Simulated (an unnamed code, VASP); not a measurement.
## Two plane-wave programs on Ir

```
Ir
1.0
     0.00000    1.96840    1.96840
     1.96840    0.00000    1.96840
     1.96840    1.96840    0.00000
Ir
1
Direct
  0.00000 0.00000 0.00000
```

Alike in both runs: task single point; functional BLYP; k mesh 22 × 22 × 22; occupations fermi-dirac, width 0.05 eV; collinear spin.

|  | VASP | unnamed code |
| --- | --- | --- |
| version | VASP 6.6.1 | unnamed code |
| potentials or method | VASP PAW PBE potentials, release 64 (Ir_sv_GW) | plane waves (420 eV) with PAW, scalar-relativistic |
| plane-wave cutoff (eV) | 560 | 420 |
| valence electrons in the cell | 17 | 17 |

```csv
,VASP,unnamed code,unnamed code less VASP
pressure (GPa),-0.4,-0.1,+0.24
net moment per atom (μB),0.00,0.00,0.000
```

VASP's potentials were made for PBE, not for BLYP. The unnamed code's warnings: seeded moment not kept.

Spin-orbit coupling is off throughout.
